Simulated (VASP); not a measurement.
Crystal: Al7N.

```
Al N
1.0
     6.10328    0.00000    0.00000
    -3.05164    5.28560    0.00000
     0.00000    0.00000    4.94436
Al N
7 1
Direct
  0.16659 0.33319 0.50000
  0.66681 0.83341 0.50000
  0.16659 0.83341 0.50000
  0.83211 0.16789 0.00000
  0.33578 0.16789 0.00000
  0.83211 0.66422 0.00000
  0.33333 0.66667 0.00000
  0.66667 0.33333 0.50000
```

The cell was generated, and may not be a known phase.

```yaml
Program: VASP 6.6.1
Task: relaxation of cell and atoms
Functional: PBE
Potentials_or_basis: VASP PAW PBE potentials, release 64 (Al, N)
Cutoff: 600 eV
k_mesh: 3 × 3 × 3
Occupations: gaussian, width 0.2 eV
Spin: no spin polarisation
```

At the start: pressure -11.5 GPa; volume 19.94 Å³/atom.

**Question.** How do energy, volume and symmetry change on relaxing?

**Answer.** Over 9 steps the energy falls by 205.0 meV/atom and the volume is 15.64 Å³/atom (-21.6 %); space group P-6m2 (No. 187, to 0.1 Å) before and after.

The path:
```tsv
step	energy change (eV)	largest force (eV/Å)	pressure (GPa)	volume (Å³)
1	0.0000	0.1717	-11.54	159.50
2	-1.5604	0.3402	-2.44	128.59
3	-1.5957	0.3737	-0.14	124.60
4	-1.5958	0.3792	0.26	123.96
5	-1.6168	0.2201	0.29	123.84
6	-1.6297	0.0746	0.42	123.65
7	-1.6351	0.0868	-0.15	124.61
8	-1.6362	0.0940	-0.54	125.27
9	-1.6404	0.0764	-0.44	125.11
```

Final structure:
```
CELL_PARAMETERS angstrom
5.53712 0.00000 0.00000
-2.76856 4.79529 0.00000
0.00000 0.00000 4.71201
ATOMIC_POSITIONS crystal
Al 0.16564 0.33129 0.50000
Al 0.66871 0.83436 0.50000
Al 0.16564 0.83436 0.50000
Al 0.82621 0.17379 0.00000
Al 0.34757 0.17379 0.00000
Al 0.82621 0.65243 0.00000
Al 0.33333 0.66667 0.00000
N 0.66667 0.33333 0.50000
```

Caveat: the k points lie up to 0.44 Å⁻¹ apart in the final cell, too coarse for converged energies and pressures of a metal; the volume moved by over 15 % at a fixed basis, so the end points are rough; the relaxation stopped at a loose force limit of 0.08 eV/Å, so its end isn't a converged minimum.

Cost: the PBE cell relaxation behind this (8 atoms in its input) took 3 min of wall time on one MPI rank of Intel Xeon (Emerald Rapids). Command: `mpirun -np 1 vasp_std > vasp.out`. The host was shared with other jobs, which can slow a run.
